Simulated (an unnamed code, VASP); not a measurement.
One calculation of W, two programs

```
W
1.0
     2.59273    0.00000    0.00000
     0.00000    2.59273    0.00000
     0.00000    0.00000    2.59273
W
1
Cartesian
  0.0000 0.0000 0.0000
```

Alike in both runs: task single point; functional LDA; k mesh 14 × 14 × 14; occupations fermi-dirac, width 0.1 eV; no spin polarisation.

```csv
,VASP,unnamed code
version,VASP 6.6.1,unnamed code
potentials or method,"VASP PAW LDA potentials, release 64 (W_sv), cutoff 520 eV","plane waves (420 eV) with PAW, scalar-relativistic"
valence electrons in the cell,14,14
```

```tsv
	VASP	unnamed code	unnamed code less VASP
pressure (GPa)	1.3	-0.3	-1.61
```

LDA's correlation is that of Perdew and Zunger in VASP and of Perdew and Wang (1992) in the unnamed code.

Neither program's run includes spin-orbit coupling.

How long it took:

|  | VASP | unnamed code |
| --- | --- | --- |
| wall time | not given | 0.8 s |
| run on | 1 core | 2 threads |
| processor | Intel Xeon 6975P-C (Granite Rapids) | Intel Xeon Platinum 8559C (Emerald Rapids) |
| launch command | `mpirun -np 1 vasp_std > vasp.out` | not recorded |

Each run was timed once on a host shared with other jobs, which can slow it. A run may also have computed things that aren't shown. The unnamed code was a development build. These times show the scale of the cost.
